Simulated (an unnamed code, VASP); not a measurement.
**TiC: VASP beside the unnamed code**

Contents of INCAR:

```
ALGO = Normal ; EDIFF = 1E-7
EDIFFG = -0.002 ; ENCUT = 600
IBRION = 2 ; ISIF = 3
ISMEAR = 0 ; LASPH = T
LCHARG = F ; LREAL = F
LWAVE = F ; NELM = 80
NSW = 100 ; PREC = Accurate
SIGMA = 0.1
```

Contents of KPOINTS:

```
k-points
0
Gamma
  14 14 14
```

File POSCAR:

```
TiC
1.0
    0.0000000000      2.1301480065      2.1301480065
    2.1301480065      0.0000000000      2.1301480065
    2.1301480065      2.1301480065      0.0000000000
Ti C
1 1
Direct
    0.0000000000      0.0000000000      0.0000000000
    0.5000000000      0.5000000000      0.5000000000
```

Input for the unnamed code:

```yaml
crystal:
  lattice:
    - [0.0, 2.1301480065, 2.1301480065]
    - [2.1301480065, 0.0, 2.1301480065]
    - [2.1301480065, 2.1301480065, 0.0]
  atoms:
    - { symbol: Ti, position: [0.0, 0.0, 0.0] }
    - { symbol: C, position: [0.5, 0.5, 0.5] }
basis:
  ecutwfc: 600.0
kpoints:
  mp_grid: { grid: [14, 14, 14] }
hamiltonian:
  xc: lda
  pseudopotentials: { kind: paw, paw: { folder: soft_1 } }
scf:
  occupations: { method: gaussian, width: 0.1 }
output:
  forces: true
  stress: true
  eigenvalues: true
  write_density: true
  write_potential: true
  elf: true
  volumetric_format: npy
relax:
  adjacent_minimum: "off"
  f_tol: 0.002
  max_steps: 80
  cell: { stress_tol: 0.02 }
```

Alike in both runs: task relaxation of cell and atoms; functional LDA; k mesh 14 × 14 × 14; occupations gaussian, width 0.1 eV; no spin polarisation.

|  | VASP | unnamed code |
| --- | --- | --- |
| version | VASP 6.6.1 | unnamed code |
| potentials or method | VASP PAW LDA potentials, release 64 (Ti_sv, C), cutoff 600 eV | scalar-relativistic, plane waves, PAW |
| valence electrons in the cell | 16 | 16 |

|  | VASP | unnamed code | unnamed code less VASP |
| --- | --- | --- | --- |
| gap on the k mesh at the Fermi level, each at its own relaxed structure (eV) | none | none | - |
| relaxed volume (Å³/atom) | 9.69 | 9.67 | -0.021 |
| relaxed cell length with the largest relative difference (Å) | 3.015 | 3.013 | -0.0022 |

LDA's correlation is that of Perdew and Zunger in VASP and of Perdew and Wang (1992) in the unnamed code. A gap of «none» marks a metal or a gap that the smearing closes.

Cost of the runs:

- unnamed code: 5.2 s of wall time on 4 threads of an AMD EPYC 7571, started by `dft run input.yaml --threads 4 --pin off --max-ram 10240MiB --backend cpu --events-out ev --progress --plain --runs-dir out`.

Each run was timed once on a shared host, so it is rough. The unnamed code's time covers its whole relaxation, of 3 steps. The unnamed code was a development build.
